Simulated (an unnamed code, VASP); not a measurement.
**NaCO4: VASP beside the unnamed code**

POSCAR

```
NaCO4
1.0
    0.0000000000      3.2163290000      3.2163290000
    3.2163290000      0.0000000000      3.2163290000
    3.2163290000      3.2163290000      0.0000000000
Na C O
1 1 4
Direct
    0.5000000000      0.5000000000      0.5000000000
    0.0000000000      0.0000000000      0.0000000000
    0.1270000000      0.1270000000      0.1270000000
    0.6190000000      0.1270000000      0.1270000000
    0.1270000000      0.1270000000      0.6190000000
    0.1270000000      0.6190000000      0.1270000000
```

The input INCAR.step1:

```
SYSTEM = NaCO4
PREC = Accurate
ENCUT = 660
ISMEAR = 1
SIGMA = 0.0309
LREAL = .False.
LASPH = .True.
NELM = 120
NBANDS = 26
GGA = PE
ALGO = Normal
EDIFF = 1E-5
LWAVE = .True.
LCHARG = .False.
GGA_COMPAT = .False.
```

The input INCAR.step2:

```
SYSTEM = NaCO4
PREC = Accurate
ENCUT = 660
EDIFF = 1E-6
ISMEAR = 1
SIGMA = 0.0309
LREAL = .False.
LASPH = .True.
NELM = 120
ALGO = Normal
ISIF = 2
LWAVE = .False.
LCHARG = .True.
METAGGA = R2SCAN
LMIXTAU = .True.
LELF = .True.
LVHAR = .True.
NBANDS = 26
ISTART = 1
GGA_COMPAT = .False.
```

The input KPOINTS:

```
Automatic mesh
0
Gamma
  7 7 7
  0 0 0
```

Input for the unnamed code:

```yaml
crystal:
  lattice:
    - [0.0, 3.216329, 3.216329]
    - [3.216329, 0.0, 3.216329]
    - [3.216329, 3.216329, 0.0]
  atoms:
    - { symbol: Na, position: [0.5, 0.5, 0.5] }
    - { symbol: C, position: [0.0, 0.0, 0.0] }
    - { symbol: O, position: [0.127, 0.127, 0.127] }
    - { symbol: O, position: [0.619, 0.127, 0.127] }
    - { symbol: O, position: [0.127, 0.127, 0.619] }
    - { symbol: O, position: [0.127, 0.619, 0.127] }
  symmetry: { tolerance: 0.0003 }
kpoints:
  mp_grid: { grid: [7, 7, 7], shift: [0, 0, 0] }
  band_path:
    path:
      - [0.0, 0.0, 0.0]
      - [-0.5, -0.5, 0.0]
      - [-0.375, -0.375, 0.25]
      - [-0.375, 0.0, 0.375]
      - [0.0, 0.0, 0.0]
      - [0.0, 0.0, 0.5]
      - [-0.5, -0.25, 0.25]
      - [-0.5, -0.5, 0.0]
    npoints: 8
magnetization:
  spin_polarized: false
scf:
  occupations: { method: methfessel_paxton, width: 0.0309 }
  lower_state_search: "off"
  max_iter: 200
hamiltonian:
  pseudopotentials: { kind: paw }
  xc: r2scan
basis:
  ecutwfc: 500
  fft_grid_basis: typed
output:
  forces: true
  stress: true
  eigenvalues: true
  bader: true
  populations: true
  elf: true
  write_potential: true
  volumetric_format: npy
  dos:
    e_range: [-12, 8]
    de: 0.05
    projected: { site_lists: { C: [C], Na: [Na], O: [O] } }
checkpoint:
  read: saved_state
```

Alike in both runs: task single point; functional r2SCAN; k mesh 7 × 7 × 7; occupations methfessel-paxton of order 1, width 0.0309 eV; no spin polarisation.

```csv
,VASP,unnamed code
version,VASP 6.6.1,unnamed code
potentials or method,"VASP PAW PBE potentials, release 64 (Na_pv, C, O)",PAW plane waves
plane-wave cutoff (eV),660,500
valence electrons in the cell,35,37
```

```tsv
	VASP	unnamed code	unnamed code less VASP
pressure (GPa)	-2.8	-3.1	-0.31
rms of the force components (eV/Å)	1.621	1.741	+0.1194
```

VASP's potentials were made for PBE, not for r2SCAN. Atom by atom the forces differ by 0.119 eV/Å (rms over components). VASP's potentials hold 35 valence electrons a cell and the unnamed code's 37, so a difference there can come from the potentials and not from the codes.
